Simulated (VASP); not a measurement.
Input of a VASP 6.6.1 run:

File INCAR:

```
PREC = Accurate ; ENCUT = 500
EDIFF = 1E-6 ; ISMEAR = 0
SIGMA = 0.1 ; LREAL = F
LASPH = T ; NELM = 120
ALGO = Normal ; ISIF = 2
LWAVE = F ; LCHARG = F
GGA = PE ; NBANDS = 66
GGA_COMPAT = F
```

File KPOINTS:

```
regular mesh
0
Gamma
  6 6 1
```

File POSCAR:

```
CdHg5S6
1.0
    4.1354478100      0.0000000000      0.0000000000
   -2.0677239000      3.5814028600      0.0000000000
    0.0000000000      0.0000000000     20.3116019100
Cd Hg S
1 5 6
Direct
    0.6666666700      0.3333333300      0.8333744400
    0.6666666700      0.3333333300      0.1667077700
    0.6666666700      0.3333333300      0.5000411100
    0.3333333300      0.6666666700      0.0000411100
    0.3333333300      0.6666666700      0.3333744400
    0.3333333300      0.6666666700      0.6667077700
    0.6666666700      0.3333333300      0.2916255600
    0.6666666700      0.3333333300      0.6249588900
    0.6666666700      0.3333333300      0.9582922300
    0.3333333300      0.6666666700      0.1249588900
    0.3333333300      0.6666666700      0.4582922300
    0.3333333300      0.6666666700      0.7916255600
```

Potentials or basis: VASP PAW PBE potentials, release 64 (Cd, Hg, S).

The run is started by

```console
$ cat potpaw_PBE.64/Cd/POTCAR potpaw_PBE.64/Hg/POTCAR potpaw_PBE.64/S/POTCAR > POTCAR
$ mpirun -np 1 vasp_std > vasp.out
```

Question: Estimate the largest force.

Answer: 0.191 eV/Å.

Question: What does it give for the pressure?

Answer: 4.2 GPa.

Question: Predict the band gap on the k mesh.

Answer: Zero (filled and empty bands touch).

Forces on the atoms (eV/Å):
```
Cd   0.000  0.000 -0.048
Hg   0.000  0.000 -0.015
Hg   0.000  0.000  0.008
Hg   0.000  0.000 -0.022
Hg   0.000  0.000  0.000
Hg   0.000  0.000  0.025
S    0.000  0.000  0.005
S    0.000  0.000 -0.016
S    0.000  0.000 -0.130
S    0.000  0.000  0.006
S    0.000  0.000 -0.004
S    0.000  0.000  0.191
```

Caveat: the cell stands under pressure; semilocal functionals underestimate gaps, and a narrow one can read as zero; spin-orbit coupling is left out, which moves the levels of the heavy elements.

Time and hardware: the PBE single point behind this (12 atoms in its input) took 4.2 min on one MPI rank of Intel Xeon (Emerald Rapids). The host was shared, so the time is rough.
